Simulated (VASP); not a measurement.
# SnSe2 (P-3m1) in VASP: notebook, part 2 of 2

VASP 6.6.1.

## (3) Relaxation of shape and atoms at fixed volume, r2SCAN (26.96 Å³/atom)

This run uses another cell than the first one, of 26.96 Å³/atom.

Contents of POSCAR:

```
SnSe2
1.0
    3.8019308048      0.0000000000      0.0000000000
   -1.9009654024      3.2925686604      0.0000000000
    0.0000000000      0.0000000000      6.4604187120
Sn Se
1 2
Direct
    0.0000000000      0.0000000000      0.0000000000
    0.3333333333      0.6666666667      0.2411469470
    0.6666666667      0.3333333333      0.7588530530
```

Contents of INCAR.step1:

```
PREC = Accurate ; ENCUT = 600
ISMEAR = 0 ; SIGMA = 0.02
LREAL = F ; LASPH = T
NELM = 100 ; GGA = PE
ALGO = Normal ; EDIFF = 1E-4
LWAVE = T ; LCHARG = F
```

Contents of INCAR.step2:

```
PREC = Accurate ; ENCUT = 600
EDIFF = 1E-6 ; ISMEAR = 0
SIGMA = 0.02 ; LREAL = F
LASPH = T ; NELM = 100
ALGO = Normal ; ISIF = 4
LWAVE = F ; LCHARG = F
METAGGA = R2SCAN ; LMIXTAU = T
IBRION = 2 ; NSW = 50
EDIFFG = -0.01 ; ISTART = 1
```

Contents of KPOINTS:

```
regular mesh
0
Gamma
  9 9 4
```

Potentials or basis: VASP PAW PBE potentials, release 64 (Sn_d, Se).

Started as:

```console
cat potpaw_PBE.64/Sn_d/POTCAR potpaw_PBE.64/Se/POTCAR > POTCAR
cp INCAR.step1 INCAR
mpirun -np 1 vasp_std > vasp.out
cp INCAR.step2 INCAR
mpirun -np 1 vasp_std > vasp.out
```

OUTCAR:

```text
PREC = Accurate
   ENCUT = 600
   EDIFF = 1E-6
   ISMEAR = 0
   LREAL = F
   LASPH = T
   NELM = 100
   ISIF = 4
   METAGGA = R2SCAN
   IBRION = 2
   NSW = 50
   EDIFFG = -0.01
   ISTART = 1

 ion  position               nearest neighbor table
   1  0.000  0.000  0.000-   2 2.69   3 2.69   3 2.69   2 2.69   3 2.69   2 2.69
   2  0.333  0.667  0.241-   1 2.69   1 2.69   1 2.69
   3  0.667  0.333  0.759-   1 2.69   1 2.69   1 2.69

  LATTYP: Found a hexagonal cell.
 ALAT       =     3.8019308048
 C/A-ratio  =     1.6992467890

  Lattice vectors:

 A1 = (   3.8019308048,   0.0000000000,   0.0000000000)
 A2 = (  -1.9009654024,   3.2925686604,   0.0000000000)
 A3 = (   0.0000000000,   0.0000000000,   6.4604187120)

Analysis of symmetry for initial positions (statically):
=====================================================================
 Subroutine PRICEL returns:
 Original cell was already a primitive cell.

 Routine SETGRP: Setting up the symmetry group for a
 hexagonal supercell.

 Subroutine GETGRP returns: Found 12 space group operations
 (whereof 12 operations were pure point group operations)
 out of a pool of 24 trial point group operations.

The static configuration has the point symmetry D_3d.

Analysis of symmetry for dynamics (positions and initial velocities):
=====================================================================
 Subroutine PRICEL returns:
 Original cell was already a primitive cell.

 Routine SETGRP: Setting up the symmetry group for a
 hexagonal supercell.

 Subroutine GETGRP returns: Found 12 space group operations
 (whereof 12 operations were pure point group operations)
 out of a pool of 24 trial point group operations.

The dynamic configuration has the point symmetry D_3d.

 Subroutine INISYM returns: Found 12 space group operations
[... 124 lines left out ...]
   METAGGA = R2SCAN    functional components
   LHFCALC =     F    Hartree Fock is set to
   AEXX    =    0.0000 exact exchange contribution
   IVDW    =     0    specifies the selected vdW correction
   LEPSILON=     F    determine dielectric tensor
   LRPA    =     F    only Hartree local field effects (RPA)
 conjugate gradient relaxation of ions
 non-spin polarized calculation
 Gauss-broadening in eV      SIGMA  =   0.02
  energy-cutoff  :      600.00
  volume of cell :       80.87
 maximum number of plane-waves:      2732
   NGX = 15   NGY = 15   NGZ = 25

--------------------------------------- Ionic step        1  -------------------------------------------

 number of electron      25.9999999 magnetization

 Free energy of the ion-electron system (eV)
  ---------------------------------------------------
  ext. energy  EPLUGINS =         0.00000000
  ---------------------------------------------------
  free energy    TOTEN  =       -54.62363915 eV

  energy without entropy =      -54.62363915  energy(sigma->0) =      -54.62363915

------------------------ aborting loop because EDIFF is reached ----------------------------------------

  FORCE on cell =-STRESS in cart. coord.  units (eV):
  Direction    XX          YY          ZZ          XY          YZ          ZX
  --------------------------------------------------------------------------------------
  -------------------------------------------------------------------------------------
  Total        1.1225935      1.1225935      1.0380555     -0.0000000      0.0000000     -0.0000000
  in kB       22.2399295     22.2399295     20.5651293     -0.0000000      0.0000000     -0.0000000
  external PRESSURE =      21.6816628 kB  Pullay stress =       0.0000000 kB
[... 135 lines left out ...]
--------------------------------------- Ionic step        5  -------------------------------------------

 number of electron      25.9999995 magnetization

 Free energy of the ion-electron system (eV)
  ---------------------------------------------------
  ext. energy  EPLUGINS =         0.00000000
  ---------------------------------------------------
  free energy    TOTEN  =       -54.63699216 eV

  energy without entropy =      -54.63699216  energy(sigma->0) =      -54.63699216

 E-fermi :   3.4566     XC(G=0):  -9.7721

 val. band max:        3.3297403165   @ k =   0.1111   0.0000   0.2500
 cond. band min:       4.3961382002   @ k =   0.0000   0.4444   0.2500
 fundamental gap:      1.0663978837
 Fermi energy:         3.4565872067

 k-point     1 :       0.0000    0.0000    0.0000
  band No.  band energies     occupation
      1     -18.4856      2.00000
      2     -18.4856      2.00000
      3     -18.4302      2.00000
      4     -18.4228      2.00000
      5     -18.4228      2.00000
      6     -10.8179      2.00000
[... 457 lines left out ...]
      4     -18.4184      2.00000
      5     -18.4061      2.00000
      6      -9.9560      2.00000
[... 9 lines left out ...]
     16       8.9187      0.00000
     17      10.2664      0.00000

 [... further k-points ...]

------------------------ aborting loop because EDIFF is reached ----------------------------------------

  FORCE on cell =-STRESS in cart. coord.  units (eV):
  Direction    XX          YY          ZZ          XY          YZ          ZX
  --------------------------------------------------------------------------------------
  -------------------------------------------------------------------------------------
  Total        0.2433176      0.2433176      0.2280669      0.0000000      0.0000000     -0.0000000
  in kB        4.8204142      4.8204142      4.5182791      0.0000000      0.0000000     -0.0000000
  external PRESSURE =       4.7197025 kB  Pullay stress =       0.0000000 kB
[... 18 lines left out ...]
  FREE ENERGIE OF THE ION-ELECTRON SYSTEM (eV)
  ---------------------------------------------------
  free  energy   TOTEN  =       -54.6369921632 eV

  energy  without entropy=      -54.6369921632  energy(sigma->0) =      -54.63699216

 reached required accuracy - stopping structural energy minimisation
```

OUTCAR.step1:

```text
PREC = Accurate
   ENCUT = 600
   ISMEAR = 0
   LREAL = F
[... 706 lines left out ...]
      0.00000      0.00000      0.00000        -0.000000      0.000000     -0.000000
     -0.00000      2.19505      1.55791         0.000000      0.000000      0.574075
      1.90097      1.09752      4.90251         0.000000      0.000000     -0.574075
 -----------------------------------------------------------------------------------
    total drift:                                0.000000     -0.000000     -0.000000

  FREE ENERGIE OF THE ION-ELECTRON SYSTEM (eV)
  ---------------------------------------------------
  free  energy   TOTEN  =       -11.8051245640 eV

  energy  without entropy=      -11.8051245640  energy(sigma->0) =      -11.80512456
```

OSZICAR.step1:

```text
N       E                     dE             d eps       ncg     rms          rms(c)
DAV:   1     0.209101682935E+03    0.20910E+03   -0.13436E+04  1463   0.187E+03
DAV:   2     0.111741832151E+02   -0.19793E+03   -0.19437E+03  1599   0.421E+02
DAV:   3    -0.113194393368E+02   -0.22494E+02   -0.21732E+02  1896   0.126E+02
DAV:   4    -0.120607355499E+02   -0.74130E+00   -0.74033E+00  1724   0.236E+01
DAV:   5    -0.120773481688E+02   -0.16613E-01   -0.16610E-01  2279   0.372E+00    0.511E+00
DAV:   6    -0.118250106263E+02    0.25234E+00   -0.60334E-01  2175   0.879E+00    0.331E+00
DAV:   7    -0.118048970118E+02    0.20114E-01   -0.17173E-01  1840   0.302E+00    0.977E-01
DAV:   8    -0.118046255455E+02    0.27147E-03   -0.13658E-02  1851   0.125E+00    0.278E-01
DAV:   9    -0.118051161214E+02   -0.49058E-03   -0.14934E-03  1763   0.325E-01    0.829E-02
DAV:  10    -0.118051245640E+02   -0.84426E-05   -0.11554E-04  1459   0.937E-02
   1 F= -.11805125E+02 E0= -.11805125E+02  d E =-.495618E-25
```

Run time: 10 min. Hardware: 1 thread of Intel Xeon Platinum 8488C (Sapphire Rapids), shared host; peak memory 0.28 GiB.

What came out:

- Free energy: -54.6370 eV
- Energy gained by relaxing: 4.5 meV/atom
- Ionic steps: 5
- Pressure after relaxing: 0.5 GPa
- Largest force after relaxing: 0.007 eV/Å
- Band gap on the k mesh: 1.07 eV (least direct gap 1.46 eV)

Forces on the atoms (eV/Å):
```
Sn   0.000  0.000  0.000
Se   0.000  0.000 -0.007
Se   0.000  0.000  0.007
```

The path:
```tsv
step	energy change (eV)	largest force (eV/Å)	pressure (GPa)	volume (Å³)
1	0.0000	0.3026	2.17	80.87
2	-0.0068	0.1518	1.60	80.87
3	-0.0095	0.0266	0.94	80.87
4	-0.0127	0.0150	0.67	80.87
5	-0.0134	0.0072	0.47	80.87
```

Final structure:
```
Sn Se
1.0
     3.83336    0.00000    0.00000
    -1.91668    3.31979    0.00000
     0.00000    0.00000    6.35490
Sn Se
1 2
Direct
  0.00000 0.00000 0.00000
  0.33333 0.66667 0.24791
  0.66667 0.33333 0.75209
```

Caveat: the PAW data sets were made with another functional, which shifts forces and pressure a little; spin-orbit coupling is left out, which moves the levels of the heavy elements. A k mesh can miss the band edges.

## (4) Relaxation of cell and atoms, r2SCAN

This run uses another cell than the first one, of 25.73 Å³/atom.

Contents of POSCAR:

```
SnSe2
1.0
    3.8110000000      0.0000000000      0.0000000000
   -1.9055000000      3.3004228138      0.0000000000
    0.0000000000      0.0000000000      6.1360000000
Sn Se
1 2
Direct
    0.0000000000      0.0000000000      0.0000000000
    0.3333333333      0.6666666667      0.2490000000
    0.6666666667      0.3333333333      0.7510000000
```

Contents of INCAR.step1:

```
SYSTEM = SnSe2
ALGO = Normal
EDIFF = 1E-4
ENCUT = 600
GGA = PE
ISMEAR = 0
LASPH = .True.
LCHARG = .False.
LREAL = .False.
LWAVE = .True.
NELM = 80
PREC = Accurate
SIGMA = 0.02
```

Contents of INCAR.step2:

```
SYSTEM = SnSe2
ALGO = Normal
EDIFF = 1E-6
EDIFFG = -0.005
ENCUT = 600
IBRION = 2
ISIF = 3
ISMEAR = 0
ISTART = 1
LASPH = .True.
LCHARG = .False.
LMIXTAU = .True.
LREAL = .False.
LWAVE = .False.
METAGGA = R2SCAN
NELM = 80
NSW = 100
PREC = Accurate
SIGMA = 0.02
```

Contents of KPOINTS:

```
k-points
0
Gamma
  9 9 6
  0 0 0
```

Started as:

```console
cat potpaw_PBE.64/Sn_d/POTCAR potpaw_PBE.64/Se/POTCAR > POTCAR
cp INCAR.step1 INCAR
mpirun -np 1 vasp_std > vasp.out
cp INCAR.step2 INCAR
mpirun -np 1 vasp_std > vasp.out
```

It took 23 min on 1 thread of Intel Xeon 6975P-C (Granite Rapids), shared host; peak memory 0.29 GiB.

Results (log left out):

| Property | Result |
| --- | --- |
| Free energy | -54.6397 eV |
| Relaxed volume | 27.86 Å³/atom |
| Relaxed cell | a = 3.843 Å, b = 3.843 Å, c = 6.535 Å, α = 90.00°, β = 90.00°, γ = 120.00° |
| Space group after relaxing (to 0.1 Å) | P-3m1 (No. 164) |
| Energy gained by relaxing | 17.6 meV/atom |
| Ionic steps | 11 |
| Pressure after relaxing | 0.0 GPa |
| Largest force after relaxing | 0.004 eV/Å |
| Band gap on the k mesh | 1.03 eV (least direct gap 1.45 eV) |

Forces in eV/Å, atoms in the order of the input:
```
Sn   0.000  0.000  0.000
Se   0.000  0.000  0.004
Se   0.000  0.000 -0.004
```

The path:
```csv
step,energy change (eV),largest force (eV/Å),pressure (GPa),volume (Å³)
1,0.0000,0.5338,3.65,77.18
2,-0.0068,0.5174,-2.86,83.92
3,-0.0450,0.0461,-0.05,80.56
4,-0.0450,0.0354,0.02,80.49
5,-0.0464,0.0562,0.07,80.52
6,-0.0475,0.0989,0.16,80.57
7,-0.0486,0.0930,0.10,80.89
8,-0.0511,0.0757,-0.05,81.82
9,-0.0525,0.0428,-0.27,83.70
10,-0.0504,0.1407,0.70,83.19
11,-0.0528,0.0043,-0.02,83.57
```

Final structure:
```xyz
3
Lattice="3.8426 0.0000 0.0000 -1.9213 3.3277 0.0000 0.0000 0.0000 6.5353" Properties=species:S:1:pos:R:3 pbc="T T T"
Sn    0.0000    0.0000    0.0000
Se    0.0000    2.2185    1.5741
Se    1.9213    1.1092    4.9612
```

Levels at points of the mesh, in eV from the valence-band top:
```tsv
k point	band 9	band 10	band 11	band 12	band 13	band 14	band 15	band 16	band 17
(0.00, 0.00, 0.00)	-0.53	-0.53	-0.27	-0.19	-0.19	1.50	3.61	5.06	5.06
(0.00, 0.00, 0.50)	-1.79	-0.58	-0.58	-0.10	-0.10	2.64	3.55	4.91	4.91
```

Caveat: the PAW data sets were made with another functional, which shifts forces and pressure a little; spin-orbit coupling is left out, which moves the levels of the heavy elements. Zero-point motion and thermal expansion aren't in these numbers.

## (5) The runs side by side

| task | cell | k mesh | gap on the mesh (eV) | pressure (GPa) | relaxed volume (Å³/atom) |
| --- | --- | --- | --- | --- | --- |
| relaxation of shape and atoms at fixed volume | relaxed from a = 3.792, b = 3.792, c = 6.295 Å, angles 90.0, 90.0, 120.0°, 3 atoms, atomic positions A | 9 × 9 × 4 | 1.00 | 1.2 | - |
| relaxation of shape and atoms at fixed volume | relaxed from a = 3.802, b = 3.802, c = 6.460 Å, angles 90.0, 90.0, 120.0°, 3 atoms, atomic positions B | 9 × 9 × 4 | 1.07 | 0.5 | 26.96 |
| relaxation of cell and atoms | relaxed from a = 3.811, b = 3.811, c = 6.136 Å, angles 90.0, 90.0, 120.0°, 3 atoms, atomic positions C | 9 × 9 × 6 | 1.03 | 0.0 | 27.86 |

Alike in all rows: level r2SCAN; potentials or basis VASP PAW PBE potentials, release 64 (Sn_d, Se); no spin polarisation; cutoff (eV) 600; smearing gaussian 0.02 eV.

Caveats: the PAW data sets were made with another functional, which shifts forces and pressure a little; spin-orbit coupling is left out, which moves the levels of the heavy elements.

Total energies depend on the potentials used, so only differences within one code and one set of settings carry meaning.
